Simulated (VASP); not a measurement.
HfN:

```
Hf N
1.0
     0.00000    2.25586    2.25586
     2.25586    0.00000    2.25586
     2.25586    2.25586    0.00000
Hf N
1 1
Direct
  0.00000 0.00000 0.00000
  0.50000 0.50000 0.50000
```

| Quantity | Value |
| --- | --- |
| Program | VASP 6.6.1 |
| Task | relaxation of cell and atoms |
| Functional | LDA |
| Potentials or basis | VASP PAW LDA potentials, release 64 (Hf_pv, N) |
| Cutoff | 600 eV |
| k mesh | 8 × 8 × 8 |
| Occupations | gaussian, width 0.1 eV |
| Spin | no spin polarisation |

At the start: pressure -9.3 GPa; volume 11.48 Å³/atom.

Q: Where does the relaxation end?

A: Over 3 steps the energy falls by 11.0 meV/atom and the volume is 11.12 Å³/atom (-3.1 %); space group Fm-3m (No. 225, to 0.1 Å) before and after.

Step by step:
```tsv
step	energy change (eV)	largest force (eV/Å)	pressure (GPa)	volume (Å³)
1	0.0000	0.0000	-9.33	22.96
2	0.0754	0.0000	23.37	20.81
3	-0.0220	0.0000	-0.23	22.24
```

Final structure:
```cif
data_structure
_symmetry_space_group_name_H-M 'P 1'
_symmetry_Int_Tables_number 1
_cell_length_a 3.1566
_cell_length_b 3.1566
_cell_length_c 3.1566
_cell_angle_alpha 60.000
_cell_angle_beta 60.000
_cell_angle_gamma 60.000
_cell_volume 22.24
loop_
_atom_site_label
_atom_site_type_symbol
_atom_site_fract_x
_atom_site_fract_y
_atom_site_fract_z
_atom_site_occupancy
Hf1 Hf 0.00000 0.00000 0.00000 1
N1 N 0.50000 0.50000 0.50000 1
```

Caveat: an odd number of electrons without spin polarisation forces a metal; a magnetic or distorted state may lie lower.

Run time: the LDA cell relaxation behind this (2 atoms in its input) took 29 s (wall time) on one MPI rank of Intel Xeon 8481C. Launch command: `mpirun -np 1 vasp_std > vasp.out`. The host was shared, so the time is rough.
